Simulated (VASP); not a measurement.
Set up this calculation in VASP 6.6.1, as the native input.

- Task: single point
- Functional: PBE
- Potentials or basis: VASP PAW PBE potentials, release 64 (Hf_pv, H, F)
- Cutoff: 600 eV
- k mesh: 3 × 3 × 3
- Occupations: gaussian, width 0.15 eV
- Spin: no spin polarisation
- Dipole correction: no
- Further INCAR settings: ALGO = Normal; EDIFF = 1e-06; NBANDS = 18

The structure of HfH3F lies in POSCAR:

```
HfH3F
1.0
    2.3767904015      1.3722405781      2.5576763371
   -2.3767904015      1.3722405781      2.5576763371
    0.0000000000     -2.7444811562      2.5576763371
Hf H F
1 3 1
Direct
    0.5000000000      0.5000000000      0.5000000000
    0.0000000000      0.4978224753      0.5021775247
    0.4978224753      0.5021775247      0.0000000000
    0.5021775247      0.0000000000      0.4978224753
    0.0000000000      0.0000000000      0.0000000000
```

The cell was generated, and may not be a known phase.

The input as run:

INCAR

```
SYSTEM = HfH3F
PREC = Accurate ; ENCUT = 600
EDIFF = 1E-6 ; ISMEAR = 0
SIGMA = 0.15 ; LREAL = .FALSE.
LASPH = .TRUE. ; NELM = 120
ALGO = Normal ; ISIF = 2
LWAVE = .FALSE. ; LCHARG = .TRUE.
GGA = PE ; LELF = .TRUE.
LVHAR = .TRUE. ; NBANDS = 18
GGA_COMPAT = .FALSE.
```

KPOINTS

```
regular mesh
0
G
  3 3 3
  0 0 0
```

Potentials or basis: VASP PAW PBE potentials, release 64 (Hf_pv, H, F).

The run is started by

```console
$ cat potpaw_PBE.64/Hf_pv/POTCAR potpaw_PBE.64/H/POTCAR potpaw_PBE.64/F/POTCAR > POTCAR
$ mpirun -np 1 vasp_std > vasp.out
```

Results of the run:

The pressure is -0.5 GPa and the largest force is 0.009 eV/Å. The band gap on the k mesh is 2.74 eV.

Caveat: the k points lie up to 0.58 Å⁻¹ apart; spin-orbit coupling is left out, which moves the levels of the heavy elements.

Wall time 12 s on 1 thread of Intel Xeon 8481C (shared host), peak memory 0.17 GiB.
